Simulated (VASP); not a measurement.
A run of VASP 6.6.1 is set up as follows.

Contents of POSCAR:

```
Ta
1.0
   -1.6635988805      1.6635988805      1.6635988805
    1.6635988805     -1.6635988805      1.6635988805
    1.6635988805      1.6635988805     -1.6635988805
Ta
1
Direct
    0.0000000000      0.0000000000      0.0000000000
```

File INCAR.step1:

```
SYSTEM = Ta
PREC     = Accurate       ! precision mode
ENCUT    = 520            ! plane-wave cutoff, eV
EDIFF    = 1E-5           ! SCF threshold, eV
ISMEAR   = -1             ! smearing method
SIGMA    = 0.05           ! smearing width, eV
LREAL    = .FALSE.        ! projectors in reciprocal space
LASPH    = .TRUE.         ! aspherical terms in the spheres
NELM     = 60             ! most SCF steps
ALGO     = Normal         ! electronic algorithm
ISIF     = 2              ! what is computed and relaxed
LWAVE    = .TRUE.         ! write WAVECAR
LCHARG   = .FALSE.        ! write CHGCAR
NBANDS   = 12             ! bands
GGA      = PE             ! functional
```

Contents of INCAR.step2:

```
SYSTEM = Ta
PREC     = Accurate       ! precision mode
ENCUT    = 520            ! plane-wave cutoff, eV
EDIFF    = 1E-6           ! SCF threshold, eV
ISMEAR   = -1             ! smearing method
SIGMA    = 0.05           ! smearing width, eV
LREAL    = .FALSE.        ! projectors in reciprocal space
LASPH    = .TRUE.         ! aspherical terms in the spheres
NELM     = 60             ! most SCF steps
ALGO     = Normal         ! electronic algorithm
ISIF     = 2              ! what is computed and relaxed
LWAVE    = .FALSE.        ! write WAVECAR
LCHARG   = .FALSE.        ! write CHGCAR
GGA      = PE             ! functional
LHFCALC  = .TRUE.         ! exact exchange
AEXX     = 0.25           ! exact-exchange fraction
HFSCREEN = 0.3            ! screening, 1/A
PRECFOCK = Normal       
NBANDS   = 12             ! bands
ISTART   = 1
```

The input KPOINTS:

```
Automatic mesh
0
G
  6 6 6
  0 0 0
```

Potentials or basis: VASP PAW PBE potentials, release 64 (Ta_pv).

The run is started by

```sh
$ cat potpaw_PBE.64/Ta_pv/POTCAR > POTCAR
$ cp INCAR.step1 INCAR
$ mpirun -np 1 vasp_std > vasp.out
$ cp INCAR.step2 INCAR
$ mpirun -np 1 vasp_std > vasp.out
```

Task: Estimate the pressure.

Result: -1.2 GPa.

Task: Estimate the band gap on the k mesh.

Result: Zero (an odd number of electrons rules out a gap without spin polarisation).

Caveat: the k points lie up to 0.45 Å⁻¹ apart, too coarse for converged energies and pressures of a metal; the PAW data sets were made with another functional, which shifts forces and pressure a little; spin-orbit coupling is left out, which moves the levels of the heavy elements.

Run time: the VASP run behind this took 26 min (wall time) on one MPI rank of AMD EPYC 7571. The host was shared with other jobs.
